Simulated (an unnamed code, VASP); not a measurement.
## Two plane-wave programs on OsClF

The input POSCAR:

```
OsClF
1.0
    3.4752908351      0.0000000000      0.0000000000
   -1.7376454175      3.0096901487      0.0000000000
    0.0000000000      0.0000000000     29.0149698496
Os F Cl
1 1 1
Direct
    0.0000000000      0.0000000000      0.3107374200
    0.3333333333      0.6666666667      0.3458190627
    0.6666666667      0.3333333333      0.2739976465
```

Contents of INCAR.step1:

```
SYSTEM = OsClF
ALGO     = Normal         ! electronic algorithm
DIPOL    = 0.5 0.5 0.310
EDIFF    = 1E-4           ! SCF threshold, eV
ENCUT    = 520            ! plane-wave cutoff, eV
GGA      = PE             ! functional
IDIPOL   = 3            
ISMEAR   = 0              ! smearing method
LASPH    = .True.         ! aspherical terms in the spheres
LCHARG   = .False.        ! write CHGCAR
LDIPOL   = .True.       
LREAL    = .False.        ! projectors in reciprocal space
LWAVE    = .True.         ! write WAVECAR
NBANDS   = 18             ! bands
NELM     = 80             ! most SCF steps
PREC     = Accurate       ! precision mode
SIGMA    = 0.01           ! smearing width, eV
```

The input INCAR.step2:

```
SYSTEM = OsClF
ALGO     = Normal         ! electronic algorithm
DIPOL    = 0.5 0.5 0.310
EDIFF    = 1E-7           ! SCF threshold, eV
ENCUT    = 520            ! plane-wave cutoff, eV
IDIPOL   = 3            
ISIF     = 2              ! what is computed and relaxed
ISMEAR   = 0              ! smearing method
ISTART   = 1            
LASPH    = .True.         ! aspherical terms in the spheres
LCHARG   = .False.        ! write CHGCAR
LDIPOL   = .True.       
LMIXTAU  = .True.       
LREAL    = .False.        ! projectors in reciprocal space
LWAVE    = .False.        ! write WAVECAR
METAGGA  = R2SCAN         ! meta-GGA
NBANDS   = 18             ! bands
NELM     = 80             ! most SCF steps
PREC     = Accurate       ! precision mode
SIGMA    = 0.01           ! smearing width, eV
```

The input KPOINTS:

```
k-points
0
Gamma
  12 12 1
  0 0 0
```

Input for the unnamed code:

```yaml
crystal:
  lattice:
    - [3.4752908351, 0.0, 0.0]
    - [-1.7376454175, 3.0096901487, 0.0]
    - [0.0, 0.0, 29.0149698496]
  atoms:
    - { symbol: Os, position: [0.0, 0.0, 0.31073742] }
    - { symbol: F, position: [0.3333333333, 0.6666666667, 0.3458190627] }
    - { symbol: Cl, position: [0.6666666667, 0.3333333333, 0.2739976465] }
  periodic: [true, true, false]
kpoints:
  mp_grid: { grid: [12, 12, 1] }
  band_path:
    path:
      - [0.0, 0.0, 0.0]
      - [0.5, 0.0, 0.0]
      - [0.3333333333, 0.3333333333, 0.0]
      - [0.0833333333, 0.0833333333, 0.0]
      - [0.2333333333, 0.2333333333, 0.0]
      - [0.2, 0.2, 0.0]
    npoints: 1
hamiltonian:
  xc: r2scan
scf:
  occupations: { method: fixed }
  n_extra_bands: 4
output:
  forces: true
  stress: true
  eigenvalues: true
```

Alike in both runs: task single point; functional r2SCAN; k mesh 12 × 12 × 1; no spin polarisation.

```csv
,VASP,unnamed code
version,VASP 6.6.1,unnamed code
potentials or method,"VASP PAW PBE potentials, release 64 (Os, F, Cl)","plane waves, PAW"
plane-wave cutoff (eV),520,500
occupations,"gaussian, width 0.01 eV",fixed
valence electrons in the cell,22,30
```

|  | VASP | unnamed code | unnamed code less VASP |
| --- | --- | --- | --- |
| gap on the k mesh at the Fermi level (eV) | 1.84 | 1.86 | +0.018 |
| rms of the force components (eV/Å) | 0.081 | 0.002 | -0.0795 |

VASP's potentials were made for PBE, not for r2SCAN. Atom by atom the forces differ by 0.082 eV/Å (rms over components). VASP's potentials hold 22 valence electrons a cell and the unnamed code's 30, so a difference there can come from the potentials and not from the codes.

Neither program's run includes spin-orbit coupling.
